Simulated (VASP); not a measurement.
Here is a VASP 6.6.1 calculation.

The input INCAR:

```
PREC     = Accurate       # precision mode
ENCUT    = 520            # plane-wave cutoff, eV
EDIFF    = 1E-6           # SCF threshold, eV
ISMEAR   = -1             # smearing method
SIGMA    = 0.1            # smearing width, eV
LREAL    = False          # projectors in reciprocal space
LASPH    = True           # aspherical terms in the spheres
NELM     = 120            # most SCF steps
ALGO     = Normal         # electronic algorithm
ISIF     = 2              # what is computed and relaxed
LWAVE    = False          # write WAVECAR
LCHARG   = True           # write CHGCAR
GGA      = PS             # functional
LELF     = True           # ELF
LVHAR    = True         
NBANDS   = 24             # bands
GGA_COMPAT= False
```

File KPOINTS:

```
Automatic mesh
0
Gamma
  1 1 1
```

POSCAR

```
Mg12H
1.0
    6.4687800000      0.0000000000      0.0000000000
   -4.8515850000      8.4031920000      0.0000000000
    0.0000000000      0.0000000000      5.2526600000
Mg H
12 1
Direct
    0.1625131119      0.2203446024      0.2571805523
    0.3351835854      0.1120617023      0.7530234205
    0.1643715830      0.5545572444      0.2554770345
    0.3316339167      0.4444126708      0.7548474487
    0.1764549251      0.8935214142      0.2465023436
    0.3319021258      0.7763705744      0.7542820209
    0.6700185050      0.2231642452      0.2516064242
    0.8319843499      0.1104768283      0.7542043460
    0.6607004183      0.5465225595      0.2491436720
    0.8335268110      0.4441945394      0.7540983045
    0.6624645099      0.8937584670      0.2475128792
    0.8315986817      0.7764268626      0.7440479681
    0.8315504384      0.7765344407      0.3515340799
```

Potentials or basis: VASP PAW PBE potentials, release 64 (Mg, H).

Launch:

```console
$ cat potpaw_PBE.64/Mg/POTCAR potpaw_PBE.64/H/POTCAR > POTCAR
$ mpirun -np 1 vasp_gam > vasp.out
```

Q: Estimate the largest force.

A: 0.319 eV/Å.

Q: What does it give for the pressure?

A: 0.0 GPa.

Stress tensor (GPa, compression positive):
```
 5.07 -5.90 -0.01
-5.90 -4.15  0.01
-0.01  0.01 -1.02
```

Caveat: the k points lie up to 1.20 Å⁻¹ apart, too coarse for converged energies and pressures of a metal; the PAW data sets were made with another functional, which shifts forces and pressure a little.

The PBEsol single point behind this (13 atoms in its input) took 50 s of wall time on one MPI rank of Intel Xeon 8481C. The host was shared with other jobs.
